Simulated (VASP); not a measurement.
# CdF2 (Fm-3m) in VASP: single point with PBE

Aim: the single point of CdF2 with PBE.

All numbers are computed with VASP 6.6.1; they aren't measurements. Logs are shortened: lines on timing, memory, paths and dates and some standing lists are left out, and cuts for length are marked.

### Step 1. The cell of the first run

The structure is cubic, space group Fm-3m (No. 225). Conventional cell: a = 5.480 Å, b = 5.480 Å, c = 5.480 Å, α = 90.00°, β = 90.00°, γ = 90.00°. Cd (site symmetry m-3m) has 8 F at 2.37 Å within 3.1 Å. Within 3.1 Å of F (site symmetry -43m) lie 4 Cd at 2.37 Å and 6 F at 2.74 Å.

### Step 2. Single point, PBE

Input file INCAR:

```
SYSTEM = CdF2
PREC = Accurate
ENCUT = 600
EDIFF = 1E-6
ISMEAR = 0
SIGMA = 0.01
LREAL = .FALSE.
LASPH = .TRUE.
NELM = 120
ALGO = Normal
ISIF = 2
LWAVE = .FALSE.
LCHARG = .FALSE.
GGA = PE
NBANDS = 35
GGA_COMPAT = .FALSE.
```

Input file KPOINTS:

```
regular mesh
0
G
  2 4 4
  0 0 0
```

Input file POSCAR:

```
CdF2
1.0
    0.0000000000      5.4800000000      5.4800000000
    2.7400000000      0.0000000000      2.7400000000
    2.7400000000      0.0000000000     -2.7400000000
Cd F
2 4
Direct
    0.0000000000      0.0000000000      0.0000000000
    0.5000000000      0.0000000000      0.0000000000
    0.2500000000      0.2500000000      0.2500000000
    0.7500000000      0.7500000000      0.7500000000
    0.7500000000      0.2500000000      0.2500000000
    1.2500000000      0.7500000000      0.7500000000
```

Potentials or basis: VASP PAW PBE potentials, release 64 (Cd, F).

Launch:

```
$ cat potpaw_PBE.64/Cd/POTCAR potpaw_PBE.64/F/POTCAR > POTCAR
$ mpirun -np 1 vasp_std > vasp.out
```

OUTCAR:

```text
SYSTEM = CdF2
   PREC = Accurate
   ENCUT = 600
   EDIFF = 1E-6
   ISMEAR = 0
   LREAL = .FALSE.
   LASPH = .TRUE.
   NELM = 120
   ISIF = 2
   GGA = PE

 ion  position               nearest neighbor table
   1  0.000  0.000  0.000-   4 2.37   6 2.37   3 2.37   4 2.37   5 2.37   6 2.37   5 2.37   3 2.37

   2  0.500  0.000  0.000-   6 2.37   4 2.37   3 2.37   4 2.37   5 2.37   6 2.37   3 2.37   5 2.37

   3  0.250  0.250  0.250-   1 2.37   2 2.37   1 2.37   2 2.37
   4  0.750  0.750  0.750-   1 2.37   2 2.37   2 2.37   1 2.37
   5  0.750  0.250  0.250-   2 2.37   1 2.37   1 2.37   2 2.37
   6  0.250  0.750  0.750-   1 2.37   2 2.37   1 2.37   2 2.37

  LATTYP: Found a simple tetragonal cell.
 ALAT       =     3.8749451609
 C/A-ratio  =     1.4142135624

  Lattice vectors:

 A1 = (   2.7400000000,   0.0000000000,   2.7400000000)
 A2 = (   2.7400000000,   0.0000000000,  -2.7400000000)
 A3 = (   0.0000000000,   5.4800000000,   0.0000000000)

Analysis of symmetry for initial positions (statically):
=====================================================================
 Subroutine PRICEL returns following result:

  LATTYP: Found a face centered cubic cell.
 ALAT       =     5.4800000000

  Lattice vectors:

 A1 = (   0.0000000000,   2.7400000000,   2.7400000000)
 A2 = (   2.7400000000,   0.0000000000,   2.7400000000)
 A3 = (   2.7400000000,   2.7400000000,   0.0000000000)

   2 primitive cells build up your supercell.

 Routine SETGRP: Setting up the symmetry group for a
 simple tetragonal supercell.

 Subroutine GETGRP returns: Found 16 space group operations
 (whereof 16 operations were pure point group operations)
 out of a pool of 16 trial point group operations.

The static configuration has the point symmetry D_4h.

Analysis of symmetry for dynamics (positions and initial velocities):
=====================================================================
 Subroutine PRICEL returns following result:

  LATTYP: Found a face centered cubic cell.
 ALAT       =     5.4800000000

  Lattice vectors:

 A1 = (   0.0000000000,   2.7400000000,   2.7400000000)
 A2 = (   2.7400000000,   0.0000000000,   2.7400000000)
 A3 = (   2.7400000000,   2.7400000000,   0.0000000000)

   2 primitive cells build up your supercell.

 Routine SETGRP: Setting up the symmetry group for a
 simple tetragonal supercell.

 Subroutine GETGRP returns: Found 16 space group operations
 (whereof 16 operations were pure point group operations)
 out of a pool of 16 trial point group operations.

The dynamic configuration has the point symmetry D_4h.

 Subroutine INISYM returns: Found 16 space group operations
 (whereof 16 operations are pure point group operations),
 and found     2 'primitive' translations

----------------------------------------------------------------------------------------

                                     Primitive cell

  volume of cell :      41.1416

  direct lattice vectors                    reciprocal lattice vectors
     0.000000000  2.740000000  2.740000000    -0.182481752  0.182481752  0.182481752
     2.740000000  0.000000000  2.740000000     0.182481752 -0.182481752  0.182481752
     2.740000000  2.740000000  0.000000000     0.182481752  0.182481752 -0.182481752

  length of vectors
     3.874945161  3.874945161  3.874945161     0.316067666  0.316067666  0.316067666

  position of ions in fractional coordinates (direct lattice)
     0.000000000  0.000000000  0.000000000
     0.250000000  0.250000000  0.250000000
     0.750000000  0.750000000  0.750000000

  ion indices of the primitive-cell ions
   primitive index   ion index
                 1           1
                 2           3
                 3           4

----------------------------------------------------------------------------------------

 KPOINTS: regular mesh

Automatic generation of k-mesh.
 Grid dimensions read from file:
 generate k-points for:    2    4    4

 Generating k-lattice:

  Cartesian coordinates                     Fractional coordinates (reciprocal lattice)
     0.000000000  0.091240876  0.000000000     0.500000000  0.000000000  0.000000000
     0.045620438 -0.045620438  0.045620438     0.000000000  0.250000000  0.000000000
     0.045620438  0.045620438 -0.045620438     0.000000000  0.000000000  0.250000000

  Length of vectors
     0.091240876  0.079016916  0.079016916

  Shift w.r.t. Gamma in fractional coordinates (k-lattice)
     0.000000000  0.000000000  0.000000000

 Subroutine IBZKPT returns following result:
 ===========================================

 Found     10 irreducible k-points:

 Following reciprocal coordinates:
            Coordinates               Weight
  0.000000  0.000000  0.000000      1.000000
  0.500000  0.000000  0.000000      1.000000
  0.000000  0.250000  0.000000      8.000000
  0.000000  0.500000  0.000000      2.000000
  0.500000  0.500000  0.000000      2.000000
  0.000000  0.250000  0.250000      4.000000
  0.500000  0.250000  0.250000      4.000000
  0.000000  0.500000  0.250000      8.000000
  0.000000  0.500000  0.500000      1.000000
  0.500000  0.500000  0.500000      1.000000
   k-points           NKPTS =     10   k-points in BZ     NKDIM =     10   number of bands    NBANDS=     35
   number of dos      NEDOS =    301   number of ions     NIONS =      6
   total plane-waves  NPLWV =  65536
   dimension x,y,z NGX =    64 NGY =   32 NGZ =   32
   dimension x,y,z NGXF=   128 NGYF=   64 NGZF=   64
   ions per type =               2   4
   NGX,Y,Z   is equivalent  to a cutoff of  13.73, 13.73, 13.73 a.u.
   NGXF,Y,Z  is equivalent  to a cutoff of  27.46, 27.46, 27.46 a.u.
 SYSTEM =  CdF2
   PREC   = accura    normal or accurate (medium, high low for compatibility)
   ISTART =      0    job   : 0-new  1-cont  2-samecut
   ICHARG =      2    charge: 1-file 2-atom 10-const
   ISPIN  =      1    spin polarized calculation?
   LNONCOLLINEAR =      F non collinear calculations
   LSORBIT =      F    spin-orbit coupling
   LASPH  =      T    aspherical Exc in radial PAW
   ENCUT  =  600.0 eV  44.10 Ry    6.64 a.u.  15.48  7.74  7.74*2*pi/ulx,y,z
   NELM   =    120;   NELMIN=  2; NELMDL= -5     # of ELM steps
   EDIFF  = 0.1E-05   stopping-criterion for ELM
   LREAL  =      F    real-space projection
   EDIFFG = 0.1E-04   stopping-criterion for IOM
   NSW    =      0    number of steps for IOM
   IBRION =     -1    ionic relax: 0-MD 1-quasi-New 2-CG
   NFREE  =      0    steps in history (QN), initial steepest desc. (CG)
   ISIF   =      2    stress and relaxation
   ISYM   =      2    0-nonsym 1-usesym 2-fastsym
   POTIM  = 0.5000    time-step for ionic-motion
   TEBEG  =    0.0;   TEEND  =   0.0 temperature during run
   PSTRESS=    0.0 pullay stress
   NELECT =      52.0000    total number of electrons
   NUPDOWN=      -1.0000    fix difference up-down
   EMIN   =  10.00;   EMAX   =-10.00  energy-range for DOS
   EFERMI =   0.00;   METHOD = LEGACY
   ISMEAR =     0;   SIGMA  =   0.01  broadening in eV -4-tet -1-fermi 0-gaus
   EFERMI_NEDOS =   21; number of points for ismear=-14 and -15
   IALGO  =     38    algorithm
   IMIX   =      4    mixing-type and parameters
     AMIX     =   0.40;   BMIX     =  1.00
     AMIX_MAG =   1.60;   BMIX_MAG =  1.00
  volume/ion in A,a.u.               =      13.71        92.55
  Fermi-wavevector in a.u.,A,eV,Ry     =   1.404878  2.654835 26.853590  1.973683
  Thomas-Fermi vector in A             =   2.527396
   LORBIT       =      0    0 simple, 1 ext, 2 COOP (PROOUT), +10 PAW based schemes
   GGA     = PE    functional components
   LHFCALC =     F    Hartree Fock is set to
   AEXX    =    0.0000 exact exchange contribution
   IVDW    =     0    specifies the selected vdW correction
   LEPSILON=     F    determine dielectric tensor
   LRPA    =     F    only Hartree local field effects (RPA)
 non-spin polarized calculation
 Gauss-broadening in eV      SIGMA  =   0.01
  energy-cutoff  :      600.00
  volume of cell :       82.28
 maximum number of plane-waves:      2768
 NGX is ok and might be reduce to    64

 number of electron      51.9999982 magnetization

 Free energy of the ion-electron system (eV)
  ---------------------------------------------------
  ext. energy  EPLUGINS =         0.00000000
  ---------------------------------------------------
  free energy    TOTEN  =       -21.81485494 eV

  energy without entropy =      -21.81485494  energy(sigma->0) =      -21.81485494

 E-fermi :  -1.5940     XC(G=0): -10.1380

 val. band max:       -1.6806906649   @ k =   0.5000   0.5000   0.5000
 cond. band min:       1.2085390820   @ k =   0.0000   0.0000   0.0000
 fundamental gap:      2.8892297470
 Fermi energy:        -1.5939718220

 k-point     1 :       0.0000    0.0000    0.0000
  band No.  band energies     occupation
      1     -22.2176      2.00000
      2     -21.8095      2.00000
      3     -21.5706      2.00000
      4     -21.2469      2.00000
      5      -7.1631      2.00000
      6      -7.1631      2.00000
[... 27 lines left out ...]
     34      12.1485      0.00000
     35      12.1485      0.00000

 k-point     2 :       0.5000    0.0000    0.0000
  band No.  band energies     occupation
      1     -22.0193      2.00000
      2     -22.0193      2.00000
      3     -21.4127      2.00000
      4     -21.4127      2.00000
      5      -6.8596      2.00000
      6      -6.8596      2.00000
[... 27 lines left out ...]
     34      11.5292      0.00000
     35      13.7814      0.00000

 k-point     3 :       0.0000    0.2500    0.0000
  band No.  band energies     occupation
      1     -22.0555      2.00000
      2     -21.7967      2.00000
      3     -21.6035      2.00000
      4     -21.3896      2.00000
      5      -6.9954      2.00000
      6      -6.9954      2.00000
[... 27 lines left out ...]
     34      12.2131      0.00000
     35      12.8606      0.00000
[... 191 lines left out ...]
 k-point     9 :       0.0000    0.5000    0.5000
  band No.  band energies     occupation
      1     -21.8095      2.00000
      2     -21.8095      2.00000
      3     -21.5706      2.00000
      4     -21.5706      2.00000
      5      -6.9194      2.00000
      6      -6.9194      2.00000
[... 27 lines left out ...]
     34      12.1485      0.00000
     35      12.1485      0.00000

 k-point    10 :       0.5000    0.5000    0.5000
  band No.  band energies     occupation
      1     -21.6922      2.00000
      2     -21.6922      2.00000
      3     -21.6922      2.00000
      4     -21.6922      2.00000
      5      -6.6327      2.00000
      6      -6.6327      2.00000
[... 27 lines left out ...]
     34       9.6758      0.00000
     35      14.0945      0.00000

------------------------ aborting loop because EDIFF is reached ----------------------------------------

  FORCE on cell =-STRESS in cart. coord.  units (eV):
  Direction    XX          YY          ZZ          XY          YZ          ZX
  --------------------------------------------------------------------------------------
  -------------------------------------------------------------------------------------
  Total        0.2297971      0.2297921      0.2297971      0.0000000      0.0000000      0.0000000
  in kB        4.4744888      4.4743921      4.4744888      0.0000000      0.0000000      0.0000000
  external PRESSURE =       4.4744566 kB  Pullay stress =       0.0000000 kB

 VOLUME and BASIS-vectors are now :
 -----------------------------------------------------------------------------
  energy-cutoff  :      600.00
  volume of cell :       82.28
      direct lattice vectors                 reciprocal lattice vectors
     0.000000000  5.480000000  5.480000000     0.000000000  0.182481752  0.000000000
     2.740000000  0.000000000  2.740000000     0.182481752 -0.182481752  0.182481752
     2.740000000  0.000000000 -2.740000000     0.182481752  0.182481752 -0.182481752

 POSITION                                       TOTAL-FORCE (eV/Angst)
 -----------------------------------------------------------------------------------
      0.00000      0.00000      0.00000         0.000000      0.000000     -0.000000
      0.00000      2.74000      2.74000         0.000000      0.000000     -0.000000
      1.37000      1.37000      1.37000         0.000000     -0.000000      0.000000
      4.11000      4.11000      4.11000        -0.000000      0.000000      0.000000
      1.37000      4.11000      4.11000        -0.000000      0.000000      0.000000
      4.11000      1.37000      1.37000        -0.000000     -0.000000      0.000000
 -----------------------------------------------------------------------------------
    total drift:                                0.000000      0.000000     -0.000000

  FREE ENERGIE OF THE ION-ELECTRON SYSTEM (eV)
  ---------------------------------------------------
  free  energy   TOTEN  =       -21.8148549408 eV

  energy  without entropy=      -21.8148549408  energy(sigma->0) =      -21.81485494
```

It took 29 s on 1 thread of Intel Xeon (Emerald Rapids), shared host; peak memory 0.25 GiB.

What came out:

```yaml
Free_energy: -21.8149 eV
Pressure: 0.4 GPa
Band_gap_on_the_k_mesh: 2.89 eV
```

Caveat: the k points lie up to 0.50 Å⁻¹ apart.
